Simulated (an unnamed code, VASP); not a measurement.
One calculation of Sr, two programs

File INCAR:

```
SYSTEM = Sr
PREC = Accurate
ENCUT = 500
EDIFF = 1E-6
ISMEAR = -1
SIGMA = 0.1
LREAL = .False.
LASPH = .True.
NELM = 120
ALGO = Normal
ISIF = 2
LWAVE = .False.
LCHARG = .False.
GGA = CA
NBANDS = 11
GGA_COMPAT = .False.
```

KPOINTS

```
regular mesh
0
Gamma
  15 15 15
  0 0 0
```

File POSCAR:

```
Sr
1.0
    0.0000000000      2.9028949114      2.9028949114
    2.9028949114      0.0000000000      2.9028949114
    2.9028949114      2.9028949114      0.0000000000
Sr
1
Direct
    0.0000000000      0.0000000000      0.0000000000
```

Input for the unnamed code:

```yaml
crystal:
  lattice:
    - [0.0, 2.9028949114, 2.9028949114]
    - [2.9028949114, 0.0, 2.9028949114]
    - [2.9028949114, 2.9028949114, 0.0]
  atoms:
    - { symbol: Sr, position: [0.0, 0.0, 0.0] }
hamiltonian:
  xc: lda
  pseudopotentials:
    kind: paw
    paw:
      Sr: "pseudopotentials/Sr.paw"
basis:
  ecutwfc: 420
  fft_grid_basis: typed
kpoints:
  mp_grid: { grid: [15, 15, 15], shift: [0, 0, 0] }
magnetization:
  spin_polarized: false
scf:
  occupations: { method: fermi_dirac, width: 0.1 }
  lower_state_search: "off"
output:
  stress: true
```

Alike in both runs: task single point; functional LDA; k mesh 15 × 15 × 15; occupations fermi-dirac, width 0.1 eV; no spin polarisation.

|  | VASP | unnamed code |
| --- | --- | --- |
| version | VASP 6.6.1 | unnamed code |
| potentials or method | VASP PAW LDA potentials, release 64 (Sr_sv), cutoff 500 eV | plane waves (420 eV) with PAW, scalar-relativistic |
| valence electrons in the cell | 10 | 10 |

|  | VASP | unnamed code | unnamed code less VASP |
| --- | --- | --- | --- |
| pressure (GPa) | 0.0 | 0.0 | +0.01 |

LDA's correlation is that of Perdew and Zunger in VASP and of Perdew and Wang (1992) in the unnamed code.

Cost of the runs:

- unnamed code: 1.6 s of wall time on 2 threads of an Arm Neoverse V1, started by `dft run input.yaml --threads 2 --pin off --max-ram 5120MiB --backend cpu --events-out ev --progress --plain --runs-dir out`.

Each time is that of a single run on a shared host, so it is rough. A time includes anything else that the run computed. The unnamed code was a development build.
